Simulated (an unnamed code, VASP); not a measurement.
Two plane-wave programs on NaF

```
CELL_PARAMETERS angstrom
3.86154 0.00000 0.00000
-1.93077 3.34419 0.00000
0.00000 0.00000 4.56057
ATOMIC_POSITIONS crystal
Na 0.33333 0.66667 0.93750
Na 0.66667 0.33333 0.43750
F 0.33333 0.66667 0.43750
F 0.66667 0.33333 0.93750
```

Alike in both runs: task single point; functional PBE; k mesh 6 × 6 × 4; no spin polarisation.

|  | VASP | unnamed code |
| --- | --- | --- |
| version | VASP 6.6.1 | unnamed code |
| potentials or method | VASP PAW PBE potentials, release 64 (Na_pv, F) | plane waves, PAW |
| plane-wave cutoff (eV) | 520 | 420 |
| occupations | gaussian, width 0.01 eV | fixed |
| valence electrons in the cell | 28 | 32 |

```tsv
	VASP	unnamed code	unnamed code less VASP
gap on the k mesh at the Fermi level (eV)	5.68	5.70	+0.016
pressure (GPa)	2.6	2.6	+0.03
traceless stress, the component that is largest in VASP (GPa)	0.23	0.24	+0.010
```

VASP's potentials hold 28 valence electrons a cell and the unnamed code's 32, so a difference there can come from the potentials and not from the codes. The unnamed code's warnings: structure snapped to symmetry.

Time and hardware:

- unnamed code: 0.68 s of wall time on 2 threads of an Arm Neoverse V2, started by `dft run input.yaml --threads 2 --pin off --max-ram 2764MiB --backend cpu --events-out ev --progress --plain --runs-dir out`.

Each time is that of a single run on a host shared with other jobs, which can slow it. A time includes anything else that the run computed. The unnamed code was a development build.
